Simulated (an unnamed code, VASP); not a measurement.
**GeSe in VASP and in the unnamed code**

File INCAR:

```
SYSTEM = GeSe
PREC = Accurate ; ENCUT = 410
EDIFF = 1E-6 ; ISMEAR = -1
SIGMA = 0.02 ; LREAL = .FALSE.
LASPH = .TRUE. ; NELM = 120
ALGO = Normal ; ISIF = 2
LWAVE = .FALSE. ; LCHARG = .TRUE.
LDIPOL = .TRUE. ; IDIPOL = 3
DIPOL = 0.5 0.5 0.332 ; GGA = PE
LELF = .TRUE. ; LVHAR = .TRUE.
LVACPOTAV = .TRUE. ; NBANDS = 28
GGA_COMPAT = .FALSE. ; NELMDL = -8
```

The input KPOINTS:

```
regular mesh
0
G
  6 8 1
  0 0 0
```

The input POSCAR:

```
GeSe
1.0
    4.7269959355      0.0000000000      0.0000000000
    0.0000000000      3.8043474775      0.0000000000
    0.0000000000      0.0000000000     28.5898018004
Ge Se
2 2
Direct
    0.1178761981      0.0000000000      0.3777238079
    0.6178761981      0.5000000000      0.2868488300
    0.4821238019      0.5000000000      0.3723776243
   -0.0178761981      0.0000000000      0.2921950136
```

Input for the unnamed code:

```yaml
crystal:
  lattice:
    - [4.7269959355, 0.0, 0.0]
    - [0.0, 3.8043474775, 0.0]
    - [0.0, 0.0, 28.5898018004]
  atoms:
    - { symbol: Ge, position: [0.1178761981, 0.0, 0.3777238079] }
    - { symbol: Se, position: [0.4821238019, 0.5, 0.3723776243] }
    - { symbol: Ge, position: [0.6178761981, 0.5, 0.28684883] }
    - { symbol: Se, position: [-0.0178761981, 0.0, 0.2921950136] }
  periodic: [true, true, false]
kpoints:
  mp_grid: { grid: [6, 8, 1] }
  band_path:
    path:
      - [0.0, 0.0, 0.0]
      - [0.5, 0.0, 0.0]
      - [0.5, 0.5, 0.0]
      - [0.0, 0.5, 0.0]
      - [0.4, 0.0, 0.0]
      - [0.380208, 0.0, 0.0]
      - [0.0, 0.375, 0.0]
    npoints: 1
hamiltonian:
  xc: pbe
scf:
  occupations: { method: fermi_dirac, width: 0.02 }
  n_extra_bands: 5
output:
  forces: true
  stress: true
  eigenvalues: true
```

Change from the starting cell: uniaxial_y strain +1.0%.

Alike in both runs: task single point; functional PBE; k mesh 6 × 8 × 1; occupations fermi-dirac, width 0.02 eV; no spin polarisation.

|  | VASP | unnamed code |
| --- | --- | --- |
| version | VASP 6.6.1 | unnamed code |
| potentials or method | VASP PAW PBE potentials, release 64 (Ge_d, Se) | plane waves, PAW |
| plane-wave cutoff (eV) | 410 | 420 |
| valence electrons in the cell | 40 | 60 |

|  | VASP | unnamed code | unnamed code less VASP |
| --- | --- | --- | --- |
| gap on the k mesh at the Fermi level (eV) | 1.63 | 1.64 | +0.008 |
| rms of the force components (eV/Å) | 0.162 | 0.150 | -0.0116 |

VASP's potentials hold 40 valence electrons a cell and the unnamed code's 60, so a difference there can come from the potentials and not from the codes.

Run times:

- unnamed code: 13 s of wall time on 2 threads of an AMD EPYC 7R13 (Zen 3), started by `dft run input.yaml --threads 2 --pin off --max-ram 29491MiB --backend cpu --events-out ev --progress --plain --runs-dir out`.

Each run was timed once on a host shared with other jobs, which can slow it. A time includes anything else that the run computed. The unnamed code was a development build.
